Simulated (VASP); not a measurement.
# YbB2 (P6/mmm) in VASP: relaxation of shape and atoms at fixed volume with r2SCAN

Aim: the relaxation of shape and atoms at fixed volume of YbB2 with r2SCAN.

All numbers are computed with VASP 6.6.1; they aren't measurements. Logs are shortened: lines on timing, memory, paths and dates and some standing lists are left out, and cuts for length are marked.

## Step 1: The cell of the first run

Symmetry: P6/mmm, No. 191, hexagonal system. Conventional cell: a = 3.164 Å, b = 3.164 Å, c = 3.755 Å, α = 90.00°, β = 90.00°, γ = 120.00°. Within 3.5 Å of Yb (site symmetry 6/mmm) lie 12 B at 2.62 Å and 6 Yb at 3.16 Å. Within 2.4 Å of B (site symmetry -6m2) lie 3 B at 1.83 Å.

## Step 2: Relaxation of shape and atoms at fixed volume, r2SCAN (10.85 Å³/atom)

Contents of POSCAR:

```
YbB2
1.0
    3.1639006286      0.0000000000      0.0000000000
   -1.5819503143      2.7400183194      0.0000000000
    0.0000000000      0.0000000000      3.7548324559
Yb B
1 2
Direct
    0.0000000000      0.0000000000      0.0000000000
    0.3333333333      0.6666666667      0.5000000000
    0.6666666667      0.3333333333      0.5000000000
```

Contents of INCAR.step1:

```
PREC = Accurate ; ENCUT = 600
ISMEAR = 0 ; SIGMA = 0.1
LREAL = F ; LASPH = T
NELM = 100 ; GGA = PE
ALGO = Normal ; EDIFF = 1E-4
LWAVE = T ; LCHARG = F
```

Contents of INCAR.step2:

```
PREC = Accurate ; ENCUT = 600
EDIFF = 1E-7 ; ISMEAR = 0
SIGMA = 0.1 ; LREAL = F
LASPH = T ; NELM = 100
ALGO = Normal ; ISIF = 4
LWAVE = F ; LCHARG = F
METAGGA = R2SCAN ; LMIXTAU = T
IBRION = 2 ; NSW = 50
EDIFFG = -0.01 ; ISTART = 1
```

Contents of KPOINTS:

```
regular mesh
0
Gamma
  15 15 12
```

Potentials or basis: VASP PAW PBE potentials, release 64 (Yb, B).

The run is started by

```sh
$ cat potpaw_PBE.64/Yb/POTCAR potpaw_PBE.64/B/POTCAR > POTCAR
$ cp INCAR.step1 INCAR
$ mpirun -np 1 vasp_std > vasp.out
$ cp INCAR.step2 INCAR
$ mpirun -np 1 vasp_std > vasp.out
```

OUTCAR:

```text
PREC = Accurate
   ENCUT = 600
   EDIFF = 1E-7
   ISMEAR = 0
   LREAL = F
   LASPH = T
   NELM = 100
   ISIF = 4
   METAGGA = R2SCAN
   IBRION = 2
   NSW = 50
   EDIFFG = -0.01
   ISTART = 1

 ion  position               nearest neighbor table
   1  0.000  0.000  0.000-   2 2.62   3 2.62   2 2.62   3 2.62   2 2.62   2 2.62   3 2.62   3 2.62
                             3 2.62   3 2.62   2 2.62   2 2.62
   2  0.333  0.667  0.500-   3 1.83   3 1.83   3 1.83   1 2.62   1 2.62   1 2.62   1 2.62   1 2.62
                             1 2.62
   3  0.667  0.333  0.500-   2 1.83   2 1.83   2 1.83   1 2.62   1 2.62   1 2.62   1 2.62   1 2.62
                             1 2.62

  LATTYP: Found a hexagonal cell.
 ALAT       =     3.1639006286
 C/A-ratio  =     1.1867731944

  Lattice vectors:

 A1 = (   3.1639006286,   0.0000000000,   0.0000000000)
 A2 = (  -1.5819503143,   2.7400183194,   0.0000000000)
 A3 = (   0.0000000000,   0.0000000000,   3.7548324559)

Analysis of symmetry for initial positions (statically):
=====================================================================
 Subroutine PRICEL returns:
 Original cell was already a primitive cell.

 Routine SETGRP: Setting up the symmetry group for a
 hexagonal supercell.

 Subroutine GETGRP returns: Found 24 space group operations
 (whereof 24 operations were pure point group operations)
 out of a pool of 24 trial point group operations.

The static configuration has the point symmetry D_6h.

Analysis of symmetry for dynamics (positions and initial velocities):
=====================================================================
 Subroutine PRICEL returns:
 Original cell was already a primitive cell.

 Routine SETGRP: Setting up the symmetry group for a
 hexagonal supercell.

 Subroutine GETGRP returns: Found 24 space group operations
 (whereof 24 operations were pure point group operations)
 out of a pool of 24 trial point group operations.

The dynamic configuration has the point symmetry D_6h.

 Subroutine INISYM returns: Found 24 space group operations
 (whereof 24 operations are pure point group operations),
 and found     1 'primitive' translations

[... 153 lines left out ...]
  -------------------------------------------------------------------------------------
  Total        2.1962214      2.1962214      2.1431748      0.0000000     -0.0000000     -0.0000000
  in kB      108.0985409    108.0985409    105.4875767      0.0000000     -0.0000000     -0.0000000
  external PRESSURE =     107.2282195 kB  Pullay stress =       0.0000000 kB

 VOLUME and BASIS-vectors are now :
 -----------------------------------------------------------------------------
  energy-cutoff  :      600.00
  volume of cell :       32.55
      direct lattice vectors                 reciprocal lattice vectors
     3.163900629  0.000000000  0.000000000     0.316065552  0.182480532  0.000000000
    -1.581950314  2.740018319  0.000000000     0.000000000  0.364961064  0.000000000
     0.000000000  0.000000000  3.754832456     0.000000000  0.000000000  0.266323468

 POSITION                                       TOTAL-FORCE (eV/Angst)
 -----------------------------------------------------------------------------------
      0.00000      0.00000      0.00000        -0.000000      0.000000      0.000000
     -0.00000      1.82668      1.87742        -0.000000      0.000000      0.000000
      1.58195      0.91334      1.87742         0.000000     -0.000000      0.000000
 -----------------------------------------------------------------------------------
    total drift:                               -0.000000      0.000000      0.000000

  FREE ENERGIE OF THE ION-ELECTRON SYSTEM (eV)
  ---------------------------------------------------
  free  energy   TOTEN  =       -51.6628900415 eV

  energy  without entropy=      -51.6464323566  energy(sigma->0) =      -51.65466120

--------------------------------------- Ionic step        2  -------------------------------------------

 number of electron      30.0000013 magnetization

 Free energy of the ion-electron system (eV)
  ---------------------------------------------------
  ext. energy  EPLUGINS =         0.00000000
  ---------------------------------------------------
  free energy    TOTEN  =       -51.66290642 eV

  energy without entropy =      -51.64643388  energy(sigma->0) =      -51.65467015

 E-fermi :   4.3708     XC(G=0): -13.4182

 val. band max:        4.3703260103   @ k =   0.0667   0.0667   0.1667
 cond. band min:       4.3769797638   @ k =   0.4000   0.0667   0.5000
 fundamental gap:      0.0066537535
 Fermi energy:         4.3708270790

 k-point     1 :       0.0000    0.0000    0.0000
  band No.  band energies     occupation
      1     -48.1079      2.00000
      2     -19.6993      2.00000
      3     -19.2560      2.00000
      4     -19.2559      2.00000
      5      -7.7437      2.00000
      6       2.5327      2.00000
[... 505 lines left out ...]
      6      -2.7783      2.00000
[... 11 lines left out ...]
     18      10.3433      0.00000
     19      12.7475      0.00000

 [... further k-points ...]
[... 5 lines left out ...]
  --------------------------------------------------------------------------------------
  -------------------------------------------------------------------------------------
  Total        2.1799454      2.1799454      2.1734026      0.0000000      0.0000000      0.0000000
  in kB      107.2974317    107.2974317    106.9753929      0.0000000      0.0000000      0.0000000
  external PRESSURE =     107.1900855 kB  Pullay stress =       0.0000000 kB

 VOLUME and BASIS-vectors are now :
 -----------------------------------------------------------------------------
  energy-cutoff  :      600.00
  volume of cell :       32.55
      direct lattice vectors                 reciprocal lattice vectors
     3.164800524  0.000000000 -0.000000000     0.315975681  0.182428644  0.000000000
    -1.582400262  2.740797652  0.000000000     0.000000000  0.364857289  0.000000000
    -0.000000000 -0.000000000  3.752697422     0.000000000  0.000000000  0.266474988

 POSITION                                       TOTAL-FORCE (eV/Angst)
 -----------------------------------------------------------------------------------
      3.16480      0.00000     -0.00000         0.000000      0.000000     -0.000000
     -0.00000      1.82720      1.87635        -0.000000      0.000000     -0.000000
      1.58240      0.91360      1.87635        -0.000000     -0.000000      0.000000
 -----------------------------------------------------------------------------------
    total drift:                                0.000000      0.000000     -0.000000

  FREE ENERGIE OF THE ION-ELECTRON SYSTEM (eV)
  ---------------------------------------------------
  free  energy   TOTEN  =       -51.6629064218 eV

  energy  without entropy=      -51.6464338824  energy(sigma->0) =      -51.65467015

 reached required accuracy - stopping structural energy minimisation
```

OUTCAR.step1:

```text
PREC = Accurate
   ENCUT = 600
   ISMEAR = 0
   LREAL = F
[... 758 lines left out ...]
      0.00000      0.00000      0.00000        -0.000000      0.000000      0.000000
     -0.00000      1.82668      1.87742        -0.000000      0.000000      0.000000
      1.58195      0.91334      1.87742         0.000000     -0.000000      0.000000
 -----------------------------------------------------------------------------------
    total drift:                               -0.000000      0.000000      0.000000

  FREE ENERGIE OF THE ION-ELECTRON SYSTEM (eV)
  ---------------------------------------------------
  free  energy   TOTEN  =       -18.0697683721 eV

  energy  without entropy=      -18.0522081858  energy(sigma->0) =      -18.06098828
```

OSZICAR.step1:

```text
N       E                     dE             d eps       ncg     rms          rms(c)
DAV:   1     0.150889921209E+03    0.15089E+03   -0.12389E+04  9139   0.115E+04
DAV:   2     0.197661807953E+01   -0.14891E+03   -0.14213E+03  9224   0.671E+02
DAV:   3    -0.192959662681E+02   -0.21273E+02   -0.20322E+02 10318   0.171E+02
[... 21 lines left out ...]
DAV:  25    -0.180697518901E+02    0.35986E-03   -0.88142E-04  6767   0.109E+00    0.409E+00
DAV:  26    -0.180699652225E+02   -0.21333E-03   -0.82064E-04  5804   0.985E-01    0.408E+00
DAV:  27    -0.180700995298E+02   -0.13431E-03   -0.23773E-04  6151   0.324E-01    0.409E+00
DAV:  28    -0.180697780385E+02    0.32149E-03   -0.54937E-04  5871   0.815E-01    0.417E+00
DAV:  29    -0.180697683721E+02    0.96664E-05   -0.44746E-04  5522   0.843E-01
   1 F= -.18069768E+02 E0= -.18060988E+02  d E =-.175602E-01
```

It took 20 min on 1 thread of Oxide Virtual Turin-like, shared host; peak memory 0.28 GiB.

Results:

```yaml
Free_energy: -51.6629 eV
Energy_gained_by_relaxing: 0.0 meV/atom
Ionic_steps: 2
Pressure_after_relaxing: 10.7 GPa
Band_gap_on_the_k_mesh: zero (bands 15 and 16 overlap by 1.42 eV)
```

Final structure:
```xyz
3
Lattice="3.1648 0.0000 0.0000 -1.5824 2.7408 0.0000 0.0000 0.0000 3.7527" Properties=species:S:1:pos:R:3 pbc="T T T"
Yb    3.1648    0.0000    0.0000
B     0.0000    1.8272    1.8763
B     1.5824    0.9136    1.8763
```

Levels at points of the mesh, in eV from the Fermi level:
```
           k point  band 12  band 13  band 14  band 15  band 16  band 17  band 18  band 19
(0.00, 0.00, 0.00)    -0.42    -0.41    -0.41    -0.24     0.09     7.15     7.15     7.24
(0.00, 0.00, 0.50)    -0.32    -0.32     1.12     1.12     3.88     3.88     4.43     4.44
```

Caveat: the PAW data sets were made with another functional, which shifts forces and pressure a little; spin-orbit coupling is left out, which moves the levels of the heavy elements.
